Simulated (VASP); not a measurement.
# Al2O (Fd-3m) in VASP: further runs, part 2 of 2

VASP 6.6.1.

### Step 3. Relaxation of cell and atoms, PBE

This run uses another cell than the first one, of 15.88 Å³/atom.

Contents of INCAR:

```
ALGO     = Normal         # electronic algorithm
EDIFF    = 1E-7           # SCF threshold, eV
EDIFFG   = -0.01          # ionic threshold
ENCUT    = 600            # plane-wave cutoff, eV
GGA      = PE             # functional
IBRION   = 2              # ionic algorithm
ISIF     = 3              # what is computed and relaxed
ISMEAR   = 0              # smearing method
LASPH    = T              # aspherical terms in the spheres
LCHARG   = F              # write CHGCAR
LREAL    = F              # projectors in reciprocal space
LWAVE    = F              # write WAVECAR
NELM     = 100            # most SCF steps
NSW      = 100            # ionic steps
PREC     = Accurate       # precision mode
SIGMA    = 0.1            # smearing width, eV
```

Contents of KPOINTS:

```
k-points
0
Gamma
  10 10 10
```

Contents of POSCAR:

```
Al2O
1.0
    0.0000000000      3.6248322484      3.6248322484
    3.6248322484      0.0000000000      3.6248322484
    3.6248322484      3.6248322484      0.0000000000
Al O
4 2
Direct
    0.6250000000      0.1250000000      0.6250000000
    0.6250000000      0.6250000000      0.1250000000
    0.1250000000      0.6250000000      0.6250000000
    0.6250000000      0.6250000000      0.6250000000
    0.0000000000      0.0000000000      0.0000000000
    0.2500000000      0.2500000000      0.2500000000
```

Potentials or basis: VASP PAW PBE potentials, release 64 (Al, O).

On the command line:

```sh
$ cat potpaw_PBE.64/Al/POTCAR potpaw_PBE.64/O/POTCAR > POTCAR
$ mpirun -np 1 vasp_std > vasp.out
```

OUTCAR:

```text
EDIFF = 1E-7
   EDIFFG = -0.01
   ENCUT = 600
   GGA = PE
   IBRION = 2
   ISIF = 3
   ISMEAR = 0
   LASPH = T
   LREAL = F
   NELM = 100
   NSW = 100
   PREC = Accurate

 ion  position               nearest neighbor table
   1  0.625  0.125  0.625-   4 2.56   2 2.56   2 2.56   3 2.56   4 2.56   3 2.56
   2  0.625  0.625  0.125-   4 2.56   1 2.56   3 2.56   4 2.56   1 2.56   3 2.56
   3  0.125  0.625  0.625-   4 2.56   2 2.56   1 2.56   1 2.56   2 2.56   4 2.56
   4  0.625  0.625  0.625-   1 2.56   2 2.56   3 2.56   2 2.56   1 2.56   3 2.56
   5  0.000  0.000  0.000-
   6  0.250  0.250  0.250-

  LATTYP: Found a face centered cubic cell.
 ALAT       =     7.2496644968

  Lattice vectors:

 A1 = (   0.0000000000,   3.6248322484,   3.6248322484)
 A2 = (   3.6248322484,   0.0000000000,   3.6248322484)
 A3 = (   3.6248322484,   3.6248322484,   0.0000000000)

Analysis of symmetry for initial positions (statically):
=====================================================================
 Subroutine PRICEL returns:
 Original cell was already a primitive cell.

 Routine SETGRP: Setting up the symmetry group for a
 face centered cubic supercell.

 Subroutine GETGRP returns: Found 48 space group operations
 (whereof 24 operations were pure point group operations)
 out of a pool of 48 trial point group operations.

The static configuration has the point symmetry T_d .
 The point group associated with its full space group is O_h .

Analysis of symmetry for dynamics (positions and initial velocities):
=====================================================================
 Subroutine PRICEL returns:
 Original cell was already a primitive cell.

 Routine SETGRP: Setting up the symmetry group for a
 face centered cubic supercell.

 Subroutine GETGRP returns: Found 48 space group operations
[... 191 lines left out ...]
 -----------------------------------------------------------------------------------
    total drift:                               -0.000000     -0.000000      0.000000

  FREE ENERGIE OF THE ION-ELECTRON SYSTEM (eV)
  ---------------------------------------------------
  free  energy   TOTEN  =       -21.5605207375 eV

  energy  without entropy=      -21.5436790932  energy(sigma->0) =      -21.55209992

--------------------------------------- Ionic step        2  -------------------------------------------

 number of electron      23.9999998 magnetization

 Free energy of the ion-electron system (eV)
  ---------------------------------------------------
  ext. energy  EPLUGINS =         0.00000000
  ---------------------------------------------------
  free energy    TOTEN  =       -21.56060809 eV

  energy without entropy =      -21.54374416  energy(sigma->0) =      -21.55217612

 E-fermi :   4.6855     XC(G=0):  -9.7335

 val. band max:        4.6698313784   @ k =  -0.4000   0.4000   0.1000
 cond. band min:       4.6912898096   @ k =  -0.4000   0.5000   0.1000
 fundamental gap:      0.0214584311
 Fermi energy:         4.6854572924

 k-point     1 :       0.0000    0.0000    0.0000
  band No.  band energies     occupation
      1     -11.6874      2.00000
      2     -11.0972      2.00000
      3      -4.1758      2.00000
      4       0.3950      2.00000
      5       2.0033      2.00000
      6       2.0033      2.00000
[... 433 lines left out ...]
      3      -3.6342      2.00000
      4      -1.7812      2.00000
      5       0.4473      2.00000
      6       0.5169      2.00000
[... 8 lines left out ...]
     15       7.0705      0.00000
     16       7.2279      0.00000

 [... further k-points ...]

------------------------ aborting loop because EDIFF is reached ----------------------------------------

  FORCE on cell =-STRESS in cart. coord.  units (eV):
  Direction    XX          YY          ZZ          XY          YZ          ZX
  --------------------------------------------------------------------------------------
  -------------------------------------------------------------------------------------
  Total        0.0027378      0.0027378      0.0027378      0.0000000      0.0000000     -0.0000000
  in kB        0.0459558      0.0459558      0.0459558      0.0000000      0.0000000     -0.0000000
  external PRESSURE =       0.0459558 kB  Pullay stress =       0.0000000 kB

 VOLUME and BASIS-vectors are now :
 -----------------------------------------------------------------------------
  energy-cutoff  :      600.00
  volume of cell :       95.45
      direct lattice vectors                 reciprocal lattice vectors
    -0.000000000  3.627295005  3.627295005    -0.137843765  0.137843765  0.137843765
     3.627295005  0.000000000  3.627295005     0.137843765 -0.137843765  0.137843765
     3.627295005  3.627295005 -0.000000000     0.137843765  0.137843765 -0.137843765

 POSITION                                       TOTAL-FORCE (eV/Angst)
 -----------------------------------------------------------------------------------
      2.72047      4.53412      2.72047        -0.000000     -0.000000      0.000000
      2.72047      2.72047      4.53412        -0.000000     -0.000000      0.000000
      4.53412      2.72047      2.72047        -0.000000     -0.000000      0.000000
      4.53412      4.53412      4.53412        -0.000000     -0.000000      0.000000
      7.25459      3.62730      3.62730        -0.000000     -0.000000     -0.000000
      1.81365      1.81365      1.81365         0.000000      0.000000      0.000000
 -----------------------------------------------------------------------------------
    total drift:                               -0.000000     -0.000000      0.000000

  FREE ENERGIE OF THE ION-ELECTRON SYSTEM (eV)
  ---------------------------------------------------
  free  energy   TOTEN  =       -21.5606080875 eV

  energy  without entropy=      -21.5437441581  energy(sigma->0) =      -21.55217612

 reached required accuracy - stopping structural energy minimisation
```

It took 77 s on 1 thread of Intel Xeon 6975P-C (Granite Rapids), shared host; peak memory 0.3 GiB.

Results:

* Free energy: -21.5606 eV
* Relaxed volume: 15.91 Å³/atom
* Relaxed cell: a = 5.130 Å, b = 5.130 Å, c = 5.130 Å, α = 60.00°, β = 60.00°, γ = 60.00°
* Space group after relaxing (to 0.1 Å): Fd-3m (No. 227)
* Energy gained by relaxing: 0.0 meV/atom
* Ionic steps: 2
* Pressure after relaxing: 0.0 GPa
* Band gap on the k mesh: zero (bands 12 and 13 overlap by 0.99 eV)

Final structure:
```
CELL_PARAMETERS angstrom
0.00000 3.62730 3.62730
3.62730 0.00000 3.62730
3.62730 3.62730 0.00000
ATOMIC_POSITIONS crystal
Al 0.62500 0.12500 0.62500
Al 0.62500 0.62500 0.12500
Al 0.12500 0.62500 0.62500
Al 0.62500 0.62500 0.62500
O 0.00000 0.00000 0.00000
O 0.25000 0.25000 0.25000
```

### Step 4. Single point, PBE, collinear spin, ferromagnetic start

This run uses another cell than the first one, of 15.88 Å³/atom.

Contents of INCAR:

```
ALGO = Normal ; EDIFF = 1E-6
ENCUT = 520 ; GGA = PE
ISIF = 2 ; ISMEAR = 0
ISPIN = 2 ; LASPH = True
LCHARG = False ; LORBIT = 11
LREAL = False ; LWAVE = False
MAGMOM = 0 0 0 0 1 1 ; NBANDS = 25
NELM = 150 ; PREC = Accurate
SIGMA = 0.1
```

Contents of KPOINTS:

```
k-points
0
Gamma
  4 4 4
```

POSCAR is that of step 3.

On the command line:

```sh
$ cat potpaw_PBE.64/Al/POTCAR potpaw_PBE.64/O/POTCAR > POTCAR
$ mpirun -np 1 vasp_std > vasp.out
```

Run time: 33 s. Hardware: 1 thread of Intel Xeon 6975P-C (Granite Rapids), shared host; peak memory 0.27 GiB.

It converged, with:

* Free energy: -21.4974 eV
* Pressure: 0.2 GPa
* Band gap on the k mesh: zero (filled and empty bands overlap)
* Net moment: 0.01 μB per cell
* Valence electrons inside the program's atomic spheres: Al 0.80; O 4.72

Levels at points of the mesh, in eV from the Fermi level:
Spin up:
```tsv
k point	band 8	band 9	band 10	band 11	band 12	band 13	band 14	band 15	band 16	band 17
(0.00, 0.00, 0.00)	-2.33	-2.33	-2.33	-0.66	-0.66	-0.66	1.48	1.48	1.48	1.77
(0.50, 0.00, 0.00)	-2.70	-2.70	-1.56	-0.36	-0.36	-0.17	1.64	1.64	3.68	4.44
(0.50, 0.50, 0.00)	-1.96	-1.08	-1.08	0.30	0.30	0.32	0.32	3.28	3.28	4.22
```
Spin down:
```
           k point  band 8  band 9  band 10  band 11  band 12  band 13  band 14  band 15  band 16  band 17
(0.00, 0.00, 0.00)   -2.33   -2.33    -2.33    -0.66    -0.66    -0.66     1.49     1.49     1.49     1.77
(0.50, 0.00, 0.00)   -2.70   -2.70    -1.55    -0.35    -0.35    -0.17     1.64     1.64     3.69     4.44
(0.50, 0.50, 0.00)   -1.96   -1.07    -1.07     0.30     0.30     0.33     0.33     3.28     3.28     4.22
```

Caveat: the k points lie up to 0.38 Å⁻¹ apart, too coarse for converged energies and pressures of a metal.

### Step 5. Summary

```csv
task,spin,cell,k mesh,cutoff (eV),gap on the mesh (eV),pressure (GPa)
single point,off,"a = 5.133 Å, angles 60.0°, 6 atoms",10 × 10 × 10,520,none,-0.1
relaxation of cell and atoms,off,"relaxed from a = 5.126 Å, angles 60.0°, 6 atoms",10 × 10 × 10,600,none,0.0
single point,"collinear, ferromagnetic start","a = 5.126 Å, angles 60.0°, 6 atoms",4 × 4 × 4,520,none,0.2
```

Alike in all rows: level PBE; potentials or basis VASP PAW PBE potentials, release 64 (Al, O); smearing gaussian 0.1 eV.

Caveats: some runs use coarse meshes.

Absolute energies hang on the potentials; compare differences alone.
